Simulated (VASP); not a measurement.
Write the native input for VASP 6.6.1 that does the following.

```yaml
Task: single point
Functional: PBE
Potentials_or_basis: VASP PAW PBE potentials, release 64 (Ru_pv, Si)
Cutoff: 500 eV
k_mesh: 9 × 9 × 9
Occupations: fermi-dirac, width 0.05 eV
Spin: no spin polarisation
Dipole_correction: no
Further_INCAR_settings: ALGO = Normal; EDIFF = 1e-06; NBANDS = 16
```

The structure of SiRu lies in POSCAR:

```
SiRu
1.0
    2.9368618343      0.0000000000      0.0000000000
    0.0000000000      2.9368618343      0.0000000000
    0.0000000000      0.0000000000      2.9368618343
Ru Si
1 1
Direct
    0.0000000000      0.0000000000      0.0000000000
    0.5000000000      0.5000000000      0.5000000000
```

These files were run (other wordings do the same):

INCAR

```
PREC     = Accurate       # precision mode
ENCUT    = 500            # plane-wave cutoff, eV
EDIFF    = 1E-6           # SCF threshold, eV
ISMEAR   = -1             # smearing method
SIGMA    = 0.05           # smearing width, eV
LREAL    = F              # projectors in reciprocal space
LASPH    = T              # aspherical terms in the spheres
NELM     = 120            # most SCF steps
ALGO     = Normal         # electronic algorithm
ISIF     = 2              # what is computed and relaxed
LWAVE    = F              # write WAVECAR
LCHARG   = T              # write CHGCAR
GGA      = PE             # functional
LELF     = T              # ELF
LVHAR    = T            
NBANDS   = 16             # bands
GGA_COMPAT= F
```

KPOINTS

```
regular mesh
0
Gamma
  9 9 9
```

Potentials or basis: VASP PAW PBE potentials, release 64 (Ru_pv, Si).

Launch:

```sh
$ cat potpaw_PBE.64/Ru_pv/POTCAR potpaw_PBE.64/Si/POTCAR > POTCAR
$ mpirun -np 1 vasp_std > vasp.out
```

It gave:

* Pressure: 0.0 GPa
* Band gap on the k mesh: zero (band 9 reaches 13.29 eV, above the bottom of band 10 at 12.99 eV)

Wall time 4.3 s on 1 thread of Intel(R) Xeon(R) 6975P-C (Granite Rapids), with other jobs on the host, peak memory 0.14 GiB.
